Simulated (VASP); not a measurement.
Set up this calculation in VASP 6.6.1, as the native input.

```
Task                   : single point
Functional             : PBEsol
Potentials or basis    : VASP PAW PBE potentials, release 64 (Ga_d, N)
Cutoff                 : 520 eV
k mesh                 : 12 × 12 × 1
Occupations            : gaussian, width 0.04 eV
Spin                   : no spin polarisation
Dipole correction      : yes
Further INCAR settings : ALGO = Normal; EDIFF = 1e-06; NBANDS = 16; NELMDL = -8
```

The structure of GaN (r.bp) lies in POSCAR:

```
GaN
1.0
    3.1741876800      0.0000000000      0.0000000000
   -1.5870938400      2.7489271672      0.0000000000
    0.0000000000      0.0000000000     21.3400000000
Ga N
1 1
Direct
    0.3333333333      0.6666666667      0.6474146071
    0.0000000000      0.0000000000      0.6479175704
```

These files were run (other wordings do the same):

INCAR

```
SYSTEM = GaN
PREC = Accurate ; ENCUT = 520
EDIFF = 1E-6 ; ISMEAR = 0
SIGMA = 0.04 ; LREAL = .False.
LASPH = .True. ; NELM = 120
ALGO = Normal ; ISIF = 2
LWAVE = .False. ; LCHARG = .False.
LDIPOL = .True. ; IDIPOL = 3
DIPOL = 0.5 0.5 0.648 ; GGA = PS
NBANDS = 16 ; GGA_COMPAT = .False.
NELMDL = -8
```

KPOINTS

```
regular mesh
0
Gamma
  12 12 1
  0 0 0
```

Potentials or basis: VASP PAW PBE potentials, release 64 (Ga_d, N).

The run is started by

```bash
$ cat potpaw_PBE.64/Ga_d/POTCAR potpaw_PBE.64/N/POTCAR > POTCAR
$ mpirun -np 1 vasp_std > vasp.out
```

It gave:

```yaml
Largest_force: 0.041 eV/Å
Band_gap_on_the_k_mesh: 2.38 eV, indirect (least direct gap 2.62 eV)
```

Caveat: the PAW data sets were made with another functional, which shifts forces and pressure a little.

Wall time 2.1 min on 1 thread of Intel(R) Xeon(R) Platinum 8375C CPU @ 2.90GHz (Ice Lake), on a shared host, peak memory 0.28 GiB.
